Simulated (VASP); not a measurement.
# MoS2 (P-3m1) in VASP: notebook

The runs below take MoS2 through single point, with PBE+D3(BJ).

Program: VASP 6.6.1. These are calculated values, not measurements. Logs are shortened: lines on timing, memory, paths and dates and some standing lists are left out, and cuts for length are marked.

## (1) The cell of the first run

The typed cell holds 6 atoms: a = 3.118 Å, b = 3.118 Å, c = 13.184 Å, α = 90.00°, β = 90.00°, γ = 120.00°.

## (2) Single point, PBE+D3(BJ)

INCAR reads:

```
PREC = Accurate
ENCUT = 520
EDIFF = 1E-6
ISMEAR = 0
SIGMA = 0.05
LREAL = F
LASPH = T
NELM = 60
ALGO = Normal
ISIF = 2
LWAVE = F
LCHARG = T
GGA = PE
IVDW = 12
LELF = T
LVHAR = T
NBANDS = 35
```

KPOINTS reads:

```
regular mesh
0
Gamma
  12 12 4
```

POSCAR reads:

```
MoS2
1.0
    3.1179000000      0.0000000000      0.0000000000
   -1.5589500000      2.7001806064      0.0000000000
    0.0000000000      0.0000000000     13.1844000000
Mo S
2 4
Direct
    0.6666666667      0.3333333333      0.2501439769
    0.3333333333      0.6666666667      0.7498560231
    0.3333333333      0.6666666667      0.3795985159
    0.6666666667      0.3333333333      0.8793132861
    0.3333333333      0.6666666667      0.1206867139
    0.6666666667      0.3333333333      0.6204014841
```

Potentials or basis: VASP PAW PBE potentials, release 64 (Mo_sv, S).

The run is started by

```sh
cat potpaw_PBE.64/Mo_sv/POTCAR potpaw_PBE.64/S/POTCAR > POTCAR
mpirun -np 1 vasp_std > vasp.out
```

OUTCAR:

```text
PREC = Accurate
   ENCUT = 520
   EDIFF = 1E-6
   ISMEAR = 0
   LREAL = F
   LASPH = T
   NELM = 60
   ISIF = 2
   GGA = PE
   IVDW = 12
 IVDW          = 12

 ion  position               nearest neighbor table
   1  0.667  0.333  0.250-   3 2.48   3 2.48   3 2.48   5 2.48   5 2.48   5 2.48
   2  0.333  0.667  0.750-   6 2.48   6 2.48   6 2.48   4 2.48   4 2.48   4 2.48
   3  0.333  0.667  0.380-   1 2.48   1 2.48   1 2.48
   4  0.667  0.333  0.879-   2 2.48   2 2.48   2 2.48
   5  0.333  0.667  0.121-   1 2.48   1 2.48   1 2.48
   6  0.667  0.333  0.620-   2 2.48   2 2.48   2 2.48

  LATTYP: Found a hexagonal cell.
 ALAT       =     3.1179000000
 C/A-ratio  =     4.2286154142

  Lattice vectors:

 A1 = (   3.1179000000,   0.0000000000,   0.0000000000)
 A2 = (  -1.5589500000,   2.7001806064,   0.0000000000)
 A3 = (   0.0000000000,   0.0000000000,  13.1844000000)

Analysis of symmetry for initial positions (statically):
=====================================================================
 Subroutine PRICEL returns:
 Original cell was already a primitive cell.

 Routine SETGRP: Setting up the symmetry group for a
 hexagonal supercell.

 Subroutine GETGRP returns: Found 12 space group operations
 (whereof 12 operations were pure point group operations)
 out of a pool of 24 trial point group operations.

The static configuration has the point symmetry D_3d.

Analysis of symmetry for dynamics (positions and initial velocities):
=====================================================================
 Subroutine PRICEL returns:
 Original cell was already a primitive cell.

 Routine SETGRP: Setting up the symmetry group for a
 hexagonal supercell.

 Subroutine GETGRP returns: Found 12 space group operations
 (whereof 12 operations were pure point group operations)
 out of a pool of 24 trial point group operations.

The dynamic configuration has the point symmetry D_3d.

 Subroutine INISYM returns: Found 12 space group operations
 (whereof 12 operations are pure point group operations),
 and found     1 'primitive' translations

----------------------------------------------------------------------------------------

                                     Primitive cell

  volume of cell :     110.9981

  direct lattice vectors                    reciprocal lattice vectors
     3.117900000  0.000000000  0.000000000     0.320728696  0.185172799  0.000000000
    -1.558950000  2.700180606  0.000000000     0.000000000  0.370345597  0.000000000
     0.000000000  0.000000000 13.184400000     0.000000000  0.000000000  0.075847213

  length of vectors
[... 96 lines left out ...]
   ISIF   =      2    stress and relaxation
   ISYM   =      2    0-nonsym 1-usesym 2-fastsym
   POTIM  = 0.5000    time-step for ionic-motion
   TEBEG  =    0.0;   TEEND  =   0.0 temperature during run
   PSTRESS=    0.0 pullay stress
   NELECT =      52.0000    total number of electrons
   NUPDOWN=      -1.0000    fix difference up-down
   EMIN   =  10.00;   EMAX   =-10.00  energy-range for DOS
   EFERMI =   0.00;   METHOD = LEGACY
   ISMEAR =     0;   SIGMA  =   0.05  broadening in eV -4-tet -1-fermi 0-gaus
   EFERMI_NEDOS =   21; number of points for ismear=-14 and -15
   IALGO  =     38    algorithm
   IMIX   =      4    mixing-type and parameters
     AMIX     =   0.40;   BMIX     =  1.00
     AMIX_MAG =   1.60;   BMIX_MAG =  1.00
  volume/ion in A,a.u.               =      18.50       124.84
  Fermi-wavevector in a.u.,A,eV,Ry     =   1.271464  2.402719 21.995469  1.616621
  Thomas-Fermi vector in A             =   2.404396
   LORBIT       =      0    0 simple, 1 ext, 2 COOP (PROOUT), +10 PAW based schemes
   GGA     = PE    functional components
   LHFCALC =     F    Hartree Fock is set to
   AEXX    =    0.0000 exact exchange contribution
   IVDW    =    12    specifies the selected vdW correction
   LEPSILON=     F    determine dielectric tensor
   LRPA    =     F    only Hartree local field effects (RPA)
 non-spin polarized calculation
 Gauss-broadening in eV      SIGMA  =   0.05
  energy-cutoff  :      520.00
  volume of cell :      111.00
 maximum number of plane-waves:      3008
   NGX = 11   NGY = 11   NGZ = 49

 number of electron      52.0000006 magnetization

 Free energy of the ion-electron system (eV)
  ---------------------------------------------------
  ext. energy  EPLUGINS =         0.00000000
  ---------------------------------------------------
  free energy    TOTEN  =       -43.08149714 eV

  energy without entropy =      -43.08149714  energy(sigma->0) =      -43.08149714

 E-fermi :   6.7563     XC(G=0): -10.6714

 val. band max:        6.5515258225   @ k =   0.3333   0.3333   0.0000
 cond. band min:       7.5228716761   @ k =   0.1667   0.1667   0.0000
 fundamental gap:      0.9713458536
 Fermi energy:         6.7563208970

 k-point     1 :       0.0000    0.0000    0.0000
  band No.  band energies     occupation
      1     -54.4705      2.00000
      2     -54.4705      2.00000
      3     -28.6130      2.00000
      4     -28.6130      2.00000
      5     -28.3147      2.00000
      6     -28.3147      2.00000
[... 901 lines left out ...]
     34       9.7475      0.00000
     35      13.8943      0.00000

 [... further k-points ...]

------------------------ aborting loop because EDIFF is reached ----------------------------------------

 Edisp (eV)   -2.45305

 E8    (eV) :    -0.9903

  FORCE on cell =-STRESS in cart. coord.  units (eV):
  Direction    XX          YY          ZZ          XY          YZ          ZX
  --------------------------------------------------------------------------------------
  -------------------------------------------------------------------------------------
  Total      -2.56761    -2.56761   -15.04255     0.00000     0.00000     0.00000
  in kB     -37.06157   -37.06157  -217.12836     0.00000     0.00000     0.00000
  external pressure =      -97.08 kB  Pullay stress =        0.00 kB

 VOLUME and BASIS-vectors are now :
 -----------------------------------------------------------------------------
  energy-cutoff  :      520.00
  volume of cell :      111.00
      direct lattice vectors                 reciprocal lattice vectors
     3.117900000  0.000000000  0.000000000     0.320728696  0.185172799  0.000000000
    -1.558950000  2.700180606  0.000000000     0.000000000  0.370345597  0.000000000
     0.000000000  0.000000000 13.184400000     0.000000000  0.000000000  0.075847213

 POSITION                                       TOTAL-FORCE (eV/Angst)
 -----------------------------------------------------------------------------------
      1.55895      0.90006      3.29800        -0.000000      0.000000     -0.000687
     -0.00000      1.80012      9.88640         0.000000      0.000000      0.000687
     -0.00000      1.80012      5.00478         0.000000     -0.000000     -2.004764
      1.55895      0.90006     11.59322        -0.000000      0.000000     -2.004130
     -0.00000      1.80012      1.59118        -0.000000      0.000000      2.004130
      1.55895      0.90006      8.17962        -0.000000      0.000000      2.004764
 -----------------------------------------------------------------------------------
    total drift:                                0.000000      0.000000      0.000000

  FREE ENERGIE OF THE ION-ELECTRON SYSTEM (eV)
  ---------------------------------------------------
  free  energy   TOTEN  =       -45.5345442075 eV

  energy  without entropy=      -45.5345442075  energy(sigma->0) =      -45.53454421
```

stdout:

```text
POSCAR found type information on POSCAR MoS
 POSCAR found :  2 types and       6 ions
 scaLAPACK will be used
 LDA part: xc-table for (Slater+PW92), standard interpolation
 POSCAR, INCAR and KPOINTS ok, starting setup
 FFT: planning ... GRIDC
 FFT: planning ... GRID_SOFT
 FFT: planning ... GRID
 WAVECAR not read
 entering main loop
```

Run time: 7.1 min. Hardware: 1 thread of AMD EPYC (Zen 3), shared host; peak memory 0.34 GiB.

What came out:

| Item | Value |
| --- | --- |
| Free energy | -45.5345 eV |
| Pressure | -9.7 GPa |
| Largest force | 2.005 eV/Å |
| Band gap on the k mesh | 0.97 eV (least direct gap 1.74 eV) |
| Dispersion energy per atom | -0.409 eV |

Forces in eV/Å, atoms in the order of the input:
```
Mo   0.000  0.000 -0.001
Mo   0.000  0.000  0.001
S    0.000  0.000 -2.005
S    0.000  0.000 -2.004
S    0.000  0.000  2.004
S    0.000  0.000  2.005
```

Stress tensor (GPa, compression positive):
```
 -3.71   0.00   0.00
  0.00  -3.71   0.00
  0.00   0.00 -21.71
```

Levels at points of the mesh, in eV from the valence-band top:
```csv
k point,band 24,band 25,band 26,band 27,band 28,band 29
"(0.00, 0.00, 0.00)",-0.94,-0.94,-0.21,2.58,2.58,2.68
"(0.50, 0.00, 0.00)",-0.89,-0.71,-0.55,2.42,2.43,2.44
"(0.00, 0.00, 0.50)",-0.96,-0.46,-0.46,2.62,2.62,2.62
"(0.50, 0.00, 0.50)",-0.89,-0.63,-0.63,2.43,2.43,2.60
```

Caveat: the stress differs along the axes, from -22 to -4 GPa; forces of over 1 eV/Å act on the atoms, so gaps and moduli don't describe the material at rest. A k mesh can miss the band edges.

## (3) Single point, PBE+D3(BJ)

This run uses another cell than the first one, of 18.56 Å³/atom.

INCAR reads:

```
SYSTEM = MoS2
  PREC = Accurate
  ENCUT = 520
  EDIFF = 1E-6
  ISMEAR = 0
  SIGMA = 0.05
  LREAL = .False.
  LASPH = .True.
  NELM = 80
  ALGO = Normal
  ISIF = 2
  LWAVE = .False.
  LCHARG = .False.
  GGA = PE
  IVDW = 12
  NBANDS = 35
```

KPOINTS reads:

```
regular mesh
0
Gamma
  12 12 4
  0 0 0
```

Edit POSCAR of step 2 so:

```diff
@@ -2,5 +2,5 @@
 1.0
-    3.1179000000      0.0000000000      0.0000000000
-   -1.5589500000      2.7001806064      0.0000000000
-    0.0000000000      0.0000000000     13.1844000000
+    3.1493479319      0.0000000000      0.0000000000
+   -1.5746739660      2.7274153144      0.0000000000
+    0.0000000000      0.0000000000     12.9667000000
 Mo S
```

Potentials or basis: VASP PAW PBE potentials, release 64 (Mo_sv, S).

The run is started by

```sh
cat potpaw_PBE.64/Mo_sv/POTCAR potpaw_PBE.64/S/POTCAR > POTCAR
mpirun -np 1 vasp_std > vasp.out
```

Run time: 5.8 min. Hardware: 1 thread of AMD EPYC (Zen 3), shared host; peak memory 0.33 GiB.

It converged, with:

```yaml
Free_energy: -45.7043 eV
Pressure: -10.0 GPa
Largest_force: 1.769 eV/Å
Band_gap_on_the_k_mesh: 1.07 eV (least direct gap 1.86 eV)
Dispersion_energy_per_atom: -0.407 eV
```

Forces in eV/Å, atoms in the order of the input:
```
Mo   0.000  0.000 -0.001
Mo   0.000  0.000  0.001
S    0.000  0.000 -1.769
S    0.000  0.000 -1.768
S    0.000  0.000  1.768
S    0.000  0.000  1.769
```

Stress tensor (GPa, compression positive):
```
 -5.54   0.00   0.00
  0.00  -5.54   0.00
  0.00   0.00 -18.81
```

Levels at points of the mesh, in eV from the valence-band top:
```
           k point  band 23  band 24  band 25  band 26  band 27  band 28  band 29  band 30
(0.00, 0.00, 0.00)    -1.10    -1.10    -1.01    -0.01     2.55     2.55     2.61     2.61
(0.50, 0.00, 0.00)    -0.86    -0.85    -0.84    -0.67     2.28     2.31     2.42     2.75
(0.00, 0.00, 0.50)    -1.12    -1.12    -0.26    -0.26     2.58     2.58     2.58     2.58
(0.50, 0.00, 0.50)    -0.85    -0.85    -0.76    -0.76     2.30     2.30     2.59     2.59
```

Caveat: the stress differs along the axes, from -19 to -6 GPa; forces of over 1 eV/Å act on the atoms, so gaps and moduli don't describe the material at rest. A k mesh can miss the band edges.
